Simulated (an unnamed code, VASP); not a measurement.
TaN: VASP beside the unnamed code

```
Ta N
1.0
     2.90600    0.00000    0.00000
    -1.45300    2.51667    0.00000
     0.00000    0.00000    2.89777
Ta N
1 1
Cartesian
  0.0000 1.6778 1.4489
  0.0000 0.0000 0.0000
```

Alike in both runs: task single point; functional PBE; k mesh 18 × 18 × 16; occupations gaussian, width 0.15 eV; no spin polarisation.

|  | VASP | unnamed code |
| --- | --- | --- |
| version | VASP 6.6.1 | unnamed code |
| potentials or method | VASP PAW PBE potentials, release 64 (Ta_pv, N) | scalar-relativistic, plane waves, PAW |
| plane-wave cutoff (eV) | 520 | 520 |
| valence electrons in the cell | 16 | 18 |

The unnamed code gave:

```
gap on the k mesh at the Fermi level (eV)                     : none
pressure (GPa)                                                : 10.5
traceless stress, the component that is largest in VASP (GPa) : -5.84
```

**Question.** Which values does VASP return?

**Answer.** gap on the k mesh at the Fermi level (eV): none; pressure (GPa): 11.3; traceless stress, the component that is largest in VASP (GPa): -5.72.

A gap of «none» marks a metal or a gap that the smearing closes. With one functional, cell and mesh, what is left measures potentials, basis and numerics. VASP's potentials hold 16 valence electrons a cell and the unnamed code's 18, so a difference there can come from the potentials and not from the codes.

Spin-orbit coupling is off throughout.

How long it took:

- unnamed code: 9.7 s of wall time on 1 thread of an Arm Neoverse V1, started by `dft run input.yaml --threads 1 --pin off --max-ram 2048MiB --backend cpu --events-out ev --progress --plain --runs-dir out`.

Each run was timed once on a host shared with other jobs, which can slow it. A time includes anything else that the run computed. The unnamed code was a development build.
